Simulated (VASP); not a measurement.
# TiCdC4N4 (P-43m) in VASP: a series of runs

Runs on TiCdC4N4. Level: PBE. Tasks: single point.

Everything below comes from runs of VASP 6.6.1. Logs are shortened: lines on timing, memory, paths and dates and some standing lists are left out, and cuts for length are marked.

### 1 The cell of the first run

Symmetry: P-43m, No. 215, cubic system. Conventional cell: a = 6.011 Å, b = 6.011 Å, c = 6.011 Å, α = 90.00°, β = 90.00°, γ = 90.00°. Within 2.6 Å of Ti (site symmetry -43m) lie 4 C at 1.94 Å. Within 2.8 Å of Cd (site symmetry -43m) lie 4 N at 2.10 Å. Within 1.6 Å of C (site symmetry 3m) lie 1 N at 1.17 Å. Within 1.6 Å of N (site symmetry 3m) lie 1 C at 1.17 Å.

### 2 Single point, PBE, collinear spin

INCAR

```
PREC = Accurate
ENCUT = 520
EDIFF = 1E-7
ISMEAR = 0
SIGMA = 0.1
LREAL = False
LASPH = True
NELM = 150
ALGO = Normal
ISIF = 2
LWAVE = False
LCHARG = False
ISPIN = 2
MAGMOM = 1 0 0 0 0 0 0 0 0 0
LORBIT = 11
LMAXMIX = 4
GGA = PE
NBANDS = 45
```

KPOINTS

```
Automatic mesh
0
Gamma
  4 4 4
```

POSCAR

```
TiCdC4N4
1.0
    6.0107936500      0.0000000000      0.0000000000
    0.0000000000      6.0107936500      0.0000000000
    0.0000000000      0.0000000000      6.0107936500
Ti Cd C N
1 1 4 4
Direct
    0.0000000000      0.0000000000      0.0000000000
    0.5000000000      0.5000000000      0.5000000000
    0.1861492700      0.1861492700      0.1861492700
    0.1861492700      0.8138507300      0.8138507300
    0.8138507300      0.1861492700      0.8138507300
    0.8138507300      0.8138507300      0.1861492700
    0.2985304000      0.2985304000      0.2985304000
    0.2985304000      0.7014696000      0.7014696000
    0.7014696000      0.2985304000      0.7014696000
    0.7014696000      0.7014696000      0.2985304000
```

Potentials or basis: VASP PAW PBE potentials, release 64 (Ti_sv, Cd, C, N).

Command:

```
$ cat potpaw_PBE.64/Ti_sv/POTCAR potpaw_PBE.64/Cd/POTCAR potpaw_PBE.64/C/POTCAR potpaw_PBE.64/N/POTCAR > POTCAR
$ mpirun -np 1 vasp_std > vasp.out
```

OUTCAR:

```text
PREC = Accurate
   ENCUT = 520
   EDIFF = 1E-7
   ISMEAR = 0
   LREAL = False
   LASPH = True
   NELM = 150
   ISIF = 2
   ISPIN = 2
   LORBIT = 11
   GGA = PE

 ion  position               nearest neighbor table
   1  0.000  0.000  0.000-   3 1.94   4 1.94   5 1.94   6 1.94
   2  0.500  0.500  0.500-   7 2.10   8 2.10   9 2.10  10 2.10
   3  0.186  0.186  0.186-   7 1.17   1 1.94
   4  0.186  0.814  0.814-   8 1.17   1 1.94
   5  0.814  0.186  0.814-   9 1.17   1 1.94
   6  0.814  0.814  0.186-  10 1.17   1 1.94
   7  0.299  0.299  0.299-   3 1.17   2 2.10
   8  0.299  0.701  0.701-   4 1.17   2 2.10
   9  0.701  0.299  0.701-   5 1.17   2 2.10
  10  0.701  0.701  0.299-   6 1.17   2 2.10

  LATTYP: Found a simple cubic cell.
 ALAT       =     6.0107936500

  Lattice vectors:

 A1 = (   6.0107936500,   0.0000000000,   0.0000000000)
 A2 = (   0.0000000000,   6.0107936500,   0.0000000000)
 A3 = (   0.0000000000,   0.0000000000,   6.0107936500)

Analysis of symmetry for initial positions (statically):
=====================================================================
 Subroutine PRICEL returns:
 Original cell was already a primitive cell.

 Routine SETGRP: Setting up the symmetry group for a
 simple cubic supercell.

 Subroutine GETGRP returns: Found 24 space group operations
 (whereof 24 operations were pure point group operations)
 out of a pool of 48 trial point group operations.

The static configuration has the point symmetry T_d .

Analysis of symmetry for dynamics (positions and initial velocities):
=====================================================================
 Subroutine PRICEL returns:
 Original cell was already a primitive cell.

 Routine SETGRP: Setting up the symmetry group for a
 simple cubic supercell.

 Subroutine GETGRP returns: Found 24 space group operations
 (whereof 24 operations were pure point group operations)
 out of a pool of 48 trial point group operations.

The dynamic configuration has the point symmetry T_d .

Analysis of structural, dynamic, and magnetic symmetry:
=====================================================================
 Subroutine PRICEL returns:
 Original cell was already a primitive cell.

 Routine SETGRP: Setting up the symmetry group for a
 simple cubic supercell.

 Subroutine GETGRP returns: Found 24 space group operations
 (whereof 24 operations were pure point group operations)
 out of a pool of 48 trial point group operations.

The overall configuration has the point symmetry T_d .

 Subroutine INISYM returns: Found 24 space group operations
 (whereof 24 operations are pure point group operations),
 and found     1 'primitive' translations

----------------------------------------------------------------------------------------

                                     Primitive cell

  volume of cell :     217.1678

  direct lattice vectors                    reciprocal lattice vectors
     6.010793650  0.000000000  0.000000000     0.166367381  0.000000000  0.000000000
     0.000000000  6.010793650  0.000000000     0.000000000  0.166367381  0.000000000
     0.000000000  0.000000000  6.010793650     0.000000000  0.000000000  0.166367381

  length of vectors
     6.010793650  6.010793650  6.010793650     0.166367381  0.166367381  0.166367381

  position of ions in fractional coordinates (direct lattice)
     0.000000000  0.000000000  0.000000000
     0.500000000  0.500000000  0.500000000
     0.186149270  0.186149270  0.186149270
     0.186149270  0.813850730  0.813850730
     0.813850730  0.186149270  0.813850730
     0.813850730  0.813850730  0.186149270
     0.298530400  0.298530400  0.298530400
     0.298530400  0.701469600  0.701469600
     0.701469600  0.298530400  0.701469600
[... 54 lines left out ...]
   number of dos      NEDOS =    301   number of ions     NIONS =     10
   total plane-waves  NPLWV = 110592
   dimension x,y,z NGX =    48 NGY =   48 NGZ =   48
   dimension x,y,z NGXF=    96 NGYF=   96 NGZF=   96
   ions per type =               1   1   4   4
   NGX,Y,Z   is equivalent  to a cutoff of  13.28, 13.28, 13.28 a.u.
   NGXF,Y,Z  is equivalent  to a cutoff of  26.55, 26.55, 26.55 a.u.
 SYSTEM =  unknown system
   PREC   = accura    normal or accurate (medium, high low for compatibility)
   ISTART =      0    job   : 0-new  1-cont  2-samecut
   ICHARG =      2    charge: 1-file 2-atom 10-const
   ISPIN  =      2    spin polarized calculation?
   LNONCOLLINEAR =      F non collinear calculations
   LSORBIT =      F    spin-orbit coupling
   LASPH  =      T    aspherical Exc in radial PAW
   ENCUT  =  520.0 eV  38.22 Ry    6.18 a.u.  11.18 11.18 11.18*2*pi/ulx,y,z
   NELM   =    150;   NELMIN=  2; NELMDL= -5     # of ELM steps
   EDIFF  = 0.1E-06   stopping-criterion for ELM
   LREAL  =      F    real-space projection
   EDIFFG = 0.1E-05   stopping-criterion for IOM
   NSW    =      0    number of steps for IOM
   IBRION =     -1    ionic relax: 0-MD 1-quasi-New 2-CG
   NFREE  =      0    steps in history (QN), initial steepest desc. (CG)
   ISIF   =      2    stress and relaxation
   ISYM   =      2    0-nonsym 1-usesym 2-fastsym
   POTIM  = 0.5000    time-step for ionic-motion
   TEBEG  =    0.0;   TEEND  =   0.0 temperature during run
   PSTRESS=    0.0 pullay stress
   NELECT =      60.0000    total number of electrons
   NUPDOWN=      -1.0000    fix difference up-down
   EMIN   =  10.00;   EMAX   =-10.00  energy-range for DOS
   EFERMI =   0.00;   METHOD = LEGACY
   ISMEAR =     0;   SIGMA  =   0.10  broadening in eV -4-tet -1-fermi 0-gaus
   EFERMI_NEDOS =   21; number of points for ismear=-14 and -15
   IALGO  =     38    algorithm
   IMIX   =      4    mixing-type and parameters
     AMIX     =   0.40;   BMIX     =  1.00
     AMIX_MAG =   1.60;   BMIX_MAG =  1.00
  volume/ion in A,a.u.               =      21.72       146.55
  Fermi-wavevector in a.u.,A,eV,Ry     =   1.066253  2.014925 15.468390  1.136895
  Thomas-Fermi vector in A             =   2.201831
   LORBIT       =     11    0 simple, 1 ext, 2 COOP (PROOUT), +10 PAW based schemes
   GGA     = PE    functional components
   LHFCALC =     F    Hartree Fock is set to
   AEXX    =    0.0000 exact exchange contribution
   IVDW    =     0    specifies the selected vdW correction
   LEPSILON=     F    determine dielectric tensor
   LRPA    =     F    only Hartree local field effects (RPA)
 spin polarized calculation
 Gauss-broadening in eV      SIGMA  =   0.10
  energy-cutoff  :      520.00
  volume of cell :      217.17
 maximum number of plane-waves:      5904
 NGX is ok and might be reduce to    48

 number of electron      60.0000001 magnetization       1.9999707

 Free energy of the ion-electron system (eV)
  ---------------------------------------------------
  ext. energy  EPLUGINS =         0.00000000
  ---------------------------------------------------
  free energy    TOTEN  =       -74.44429893 eV

  energy without entropy =      -74.44429892  energy(sigma->0) =      -74.44429893

 E-fermi :   0.4569     XC(G=0):  -7.0434

 val. band max:        0.0985969131   @ k =   0.5000   0.0000   0.0000
 cond. band min:       0.8078411995   @ k =   0.0000   0.0000   0.0000
 fundamental gap:      0.7092442864
 Fermi energy:         0.4568731064

 spin component 1

 k-point     1 :       0.0000    0.0000    0.0000
  band No.  band energies     occupation
      1     -56.4599      1.00000
      2     -32.8652      1.00000
      3     -32.8652      1.00000
      4     -32.8652      1.00000
      5     -18.6230      1.00000
      6     -18.5284      1.00000
[... 439 lines left out ...]
     41       5.2822      0.00000
     42       5.2902      0.00000
 Fermi energy:         0.4568731064

 spin component 2

 k-point     1 :       0.0000    0.0000    0.0000
  band No.  band energies     occupation
      1     -55.4784      1.00000
      2     -31.8763      1.00000
      3     -31.8763      1.00000
      4     -31.8763      1.00000
      5     -18.5231      1.00000
      6     -18.4296      1.00000
[... 439 lines left out ...]
     41       5.4716      0.00000
     42       6.0595      0.00000
 [bands above 42 left out]

------------------------ aborting loop because EDIFF is reached ----------------------------------------

  FORCE on cell =-STRESS in cart. coord.  units (eV):
  Direction    XX          YY          ZZ          XY          YZ          ZX
  --------------------------------------------------------------------------------------
  -------------------------------------------------------------------------------------
  Total       12.2855356     12.2855356     12.2855356      0.0000000      0.0000000     -0.0000000
  in kB       90.6377721     90.6377721     90.6377721      0.0000000      0.0000000     -0.0000000
  external PRESSURE =      90.6377721 kB  Pullay stress =       0.0000000 kB

 VOLUME and BASIS-vectors are now :
 -----------------------------------------------------------------------------
  energy-cutoff  :      520.00
  volume of cell :      217.17
      direct lattice vectors                 reciprocal lattice vectors
     6.010793650  0.000000000  0.000000000     0.166367381  0.000000000  0.000000000
     0.000000000  6.010793650  0.000000000     0.000000000  0.166367381  0.000000000
     0.000000000  0.000000000  6.010793650     0.000000000  0.000000000  0.166367381

 POSITION                                       TOTAL-FORCE (eV/Angst)
 -----------------------------------------------------------------------------------
      0.00000      0.00000      0.00000        -0.000000     -0.000000      0.000000
      3.00540      3.00540      3.00540        -0.000000     -0.000000      0.000000
      1.11890      1.11890      1.11890         1.134960      1.134960      1.134960
      1.11890      4.89189      4.89189         1.134960     -1.134960     -1.134960
      4.89189      1.11890      4.89189        -1.134960      1.134960     -1.134960
      4.89189      4.89189      1.11890        -1.134960     -1.134960      1.134960
      1.79440      1.79440      1.79440        -0.031140     -0.031140     -0.031140
      1.79440      4.21639      4.21639        -0.031140      0.031140      0.031140
      4.21639      1.79440      4.21639         0.031140     -0.031140      0.031140
      4.21639      4.21639      1.79440         0.031140      0.031140     -0.031140
 -----------------------------------------------------------------------------------
    total drift:                                0.000000      0.000000     -0.000000

  FREE ENERGIE OF THE ION-ELECTRON SYSTEM (eV)
  ---------------------------------------------------
  free  energy   TOTEN  =       -74.4442989326 eV

  energy  without entropy=      -74.4442989204  energy(sigma->0) =      -74.44429893

 total charge

# of ion       s       p       d       tot
------------------------------------------
    1        2.272   6.236   2.205  10.713
    2        0.359   0.415   9.615  10.389
    3        0.983   1.668   0.000   2.651
    4        0.983   1.668   0.000   2.651
    5        0.983   1.668   0.000   2.651
    6        0.983   1.668   0.000   2.651
    7        1.302   2.590   0.000   3.891
    8        1.302   2.590   0.000   3.891
    9        1.302   2.590   0.000   3.891
   10        1.302   2.590   0.000   3.891
--------------------------------------------------
tot         11.771  23.680  11.820  47.271

 magnetization (x)

# of ion       s       p       d       tot
------------------------------------------
    1        0.010   0.008   1.074   1.091
    2       -0.003  -0.001   0.012   0.007
    3       -0.006  -0.004   0.000  -0.009
    4       -0.006  -0.004   0.000  -0.009
    5       -0.006  -0.004   0.000  -0.009
    6       -0.006  -0.004   0.000  -0.009
    7        0.003   0.090   0.000   0.093
    8        0.003   0.090   0.000   0.093
    9        0.003   0.090   0.000   0.093
   10        0.003   0.090   0.000   0.093
--------------------------------------------------
tot         -0.004   0.352   1.085   1.433
```

It took 3.4 min on 1 thread of Intel Xeon Platinum 8488C (Sapphire Rapids), shared host; peak memory 0.5 GiB.

What came out:

```
Free energy                                           : -74.4443 eV
Pressure                                              : 9.1 GPa
Largest force                                         : 1.966 eV/Å
Band gap on the k mesh                                : 0.71 eV (least direct gap 0.76 eV)
Net moment                                            : 2.00 μB per cell
Site moments                                          : Ti +1.09; Cd +0.01; C -0.01; N +0.09 μB
Valence electrons inside the program's atomic spheres : Ti 10.71; Cd 10.39; C 2.65; N 3.89
```

Forces in eV/Å, atoms in the order of the input:
```
Ti   0.000  0.000  0.000
Cd   0.000  0.000  0.000
C    1.135  1.135  1.135
C    1.135 -1.135 -1.135
C   -1.135  1.135 -1.135
C   -1.135 -1.135  1.135
N   -0.031 -0.031 -0.031
N   -0.031  0.031  0.031
N    0.031 -0.031  0.031
N    0.031  0.031 -0.031
```

Caveat: the cell stands under pressure; forces of over 1 eV/Å act on the atoms, so gaps and moduli don't describe the material at rest.

### 3 Single point, PBE, collinear spin

This run uses another cell than the first one, of 25.53 Å³/atom.

INCAR

```
ALGO     = Normal         # electronic algorithm
EDIFF    = 1E-6           # SCF threshold, eV
ENCUT    = 520            # plane-wave cutoff, eV
GGA      = PE             # functional
ISIF     = 2              # what is computed and relaxed
ISMEAR   = 0              # smearing method
ISPIN    = 2              # spin polarisation
LASPH    = T              # aspherical terms in the spheres
LCHARG   = F              # write CHGCAR
LMAXMIX  = 4              # l up to which the mixer works
LORBIT   = 11             # projections on sites
LREAL    = F              # projectors in reciprocal space
LWAVE    = F              # write WAVECAR
MAGMOM   = 1 0 0 0 0 0 0 0 0 0 # initial moments
NBANDS   = 45             # bands
NELM     = 150            # most SCF steps
PREC     = Accurate       # precision mode
SIGMA    = 0.1            # smearing width, eV
```

KPOINTS

```
k-points
0
Gamma
  4 4 4
```

POSCAR

```
TiCdC4N4
1.0
    6.3440394126      0.0000000000      0.0000000000
    0.0000000000      6.3440394126      0.0000000000
    0.0000000000      0.0000000000      6.3440394126
Ti Cd C N
1 1 4 4
Direct
    0.0000000000      0.0000000000      0.0000000000
    0.5000000000      0.5000000000      0.5000000000
    0.1951519700      0.1951519700      0.1951519700
    0.1951519700      0.8048480300      0.8048480300
    0.8048480300      0.1951519700      0.8048480300
    0.8048480300      0.8048480300      0.1951519700
    0.3016392965      0.3016392965      0.3016392965
    0.3016392965      0.6983607035      0.6983607035
    0.6983607035      0.3016392965      0.6983607035
    0.6983607035      0.6983607035      0.3016392965
```

Potentials or basis: VASP PAW PBE potentials, release 64 (Ti_sv, Cd, C, N).

Command:

```
$ cat potpaw_PBE.64/Ti_sv/POTCAR potpaw_PBE.64/Cd/POTCAR potpaw_PBE.64/C/POTCAR potpaw_PBE.64/N/POTCAR > POTCAR
$ mpirun -np 1 vasp_std > vasp.out
```

Run time: 3.9 min. Hardware: 1 thread of Intel Xeon Platinum 8488C (Sapphire Rapids), shared host; peak memory 0.5 GiB.

The run converged. Its results:

```yaml
Free_energy: -75.7398 eV
Pressure: 0.7 GPa
Largest_force: 0.359 eV/Å
Band_gap_on_the_k_mesh: 0.90 eV (least direct gap 0.93 eV)
Net_moment: 2.00 μB per cell
Site_moments: Ti +1.32; Cd +0.00; C -0.01; N +0.06 μB
Valence_electrons_inside_the_program's_atomic_spheres: Ti 10.26; Cd 10.26; C 2.59; N 3.88
```

Forces on the atoms (eV/Å):
```
Ti   0.000  0.000  0.000
Cd   0.000  0.000  0.000
C   -0.207 -0.207 -0.207
C   -0.207  0.207  0.207
C    0.207 -0.207  0.207
C    0.207  0.207 -0.207
N    0.178  0.178  0.178
N    0.178 -0.178 -0.178
N   -0.178  0.178 -0.178
N   -0.178 -0.178  0.178
```

Levels at points of the mesh, in eV from the valence-band top:
Spin up:
| k point | band 27 | band 28 | band 29 | band 30 | band 31 | band 32 | band 33 | band 34 | band 35 | band 36 |
| --- | --- | --- | --- | --- | --- | --- | --- | --- | --- | --- |
| (0.00, 0.00, 0.00) | -4.15 | -4.15 | -4.15 | -0.03 | -0.03 | 0.90 | 0.90 | 0.90 | 3.38 | 4.15 |
| (0.50, 0.00, 0.00) | -4.40 | -4.13 | -4.13 | -0.07 | 0.00 | 1.03 | 1.17 | 1.17 | 3.51 | 3.51 |
| (0.50, 0.50, 0.00) | -4.33 | -4.14 | -4.14 | -0.07 | 0.00 | 1.19 | 1.19 | 1.20 | 3.46 | 3.57 |
| (0.50, 0.50, 0.50) | -4.26 | -4.26 | -4.26 | -0.03 | -0.03 | 1.11 | 1.11 | 1.11 | 3.60 | 4.12 |
Spin down:
```tsv
k point	band 27	band 28	band 29	band 30	band 31	band 32
(0.00, 0.00, 0.00)	-4.05	-4.05	-4.05	1.29	1.29	1.29
(0.50, 0.00, 0.00)	-4.28	-4.03	-4.03	1.25	1.38	1.45
(0.50, 0.50, 0.00)	-4.25	-4.04	-4.04	1.23	1.40	1.63
(0.50, 0.50, 0.50)	-4.15	-4.15	-4.15	1.34	1.34	1.55
```
